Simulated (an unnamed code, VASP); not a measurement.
## Two plane-wave programs on InGa2O

Contents of INCAR:

```
SYSTEM = InGa2O
PREC = Accurate
ENCUT = 600
EDIFF = 1E-7
ISMEAR = 0
SIGMA = 0.1
LREAL = .False.
LASPH = .True.
NELM = 80
ALGO = Normal
ISIF = 3
LWAVE = .False.
LCHARG = .False.
GGA = PE
IBRION = 2
NSW = 90
EDIFFG = -0.04
```

The input KPOINTS:

```
regular mesh
0
Gamma
  6 6 6
  0 0 0
```

File POSCAR:

```
InGa2O
1.0
    2.3439553500      1.3532832500      3.6252330300
   -2.3439553500      1.3532832500      3.6252330300
    0.0000000000     -2.7065665100      3.6252330300
In Ga O
1 2 1
Direct
    0.5000000000      0.5000000000      0.5000000000
    0.8209138500      0.8209138500      0.8209138500
    0.1790861500      0.1790861500      0.1790861500
    0.0000000000      0.0000000000      0.0000000000
```

Input for the unnamed code:

```yaml
crystal:
  lattice:
    - [2.34395535, 1.35328325, 3.62523303]
    - [-2.34395535, 1.35328325, 3.62523303]
    - [0.0, -2.70656651, 3.62523303]
  atoms:
    - { symbol: In, position: [0.5, 0.5, 0.5] }
    - { symbol: Ga, position: [0.82091385, 0.82091385, 0.82091385] }
    - { symbol: Ga, position: [0.17908615, 0.17908615, 0.17908615] }
    - { symbol: O, position: [0.0, 0.0, 0.0] }
basis:
  ecutwfc: 420
kpoints:
  mp_grid: { grid: [6, 6, 6] }
hamiltonian:
  xc: pbe
scf:
  occupations: { method: gaussian, width: 0.1 }
  lower_state_search: "off"
output:
  forces: true
  stress: true
  eigenvalues: true
relax:
  adjacent_minimum: "off"
  f_tol: 0.04
  max_steps: 70
  cell: { stress_tol: 0.4 }
```

Alike in both runs: task relaxation of cell and atoms; functional PBE; k mesh 6 × 6 × 6; occupations gaussian, width 0.1 eV; no spin polarisation.

|  | VASP | unnamed code |
| --- | --- | --- |
| version | VASP 6.6.1 | unnamed code |
| potentials or method | VASP PAW PBE potentials, release 64 (In_d, Ga_d, O), cutoff 600 eV | scalar-relativistic, plane waves, PAW |
| valence electrons in the cell | 45 | 45 |

|  | VASP | unnamed code | unnamed code less VASP |
| --- | --- | --- | --- |
| gap on the k mesh at the Fermi level, each at its own relaxed structure (eV) | none | none | - |
| relaxed volume (Å³/atom) | 21.38 | 22.23 | +0.849 |
| relaxed cell length with the largest relative difference (Å) | 4.657 | 4.779 | +0.1225 |

A gap of «none» marks a metal or a gap that the smearing closes.

Noted on VASP's run: the volume moved by over 15 %.

How long it took:

- unnamed code: 41 s of wall time on 1 thread of an Intel Xeon at 2.7 GHz, started by `dft run input.yaml --threads 1 --pin off --max-ram 2560MiB --backend cpu --events-out ev --progress --plain --runs-dir out`.

Each run was timed once on a shared host, so it is rough. The unnamed code's time covers its whole relaxation, of 10 steps. The unnamed code was a development build. These times show the scale of the cost.
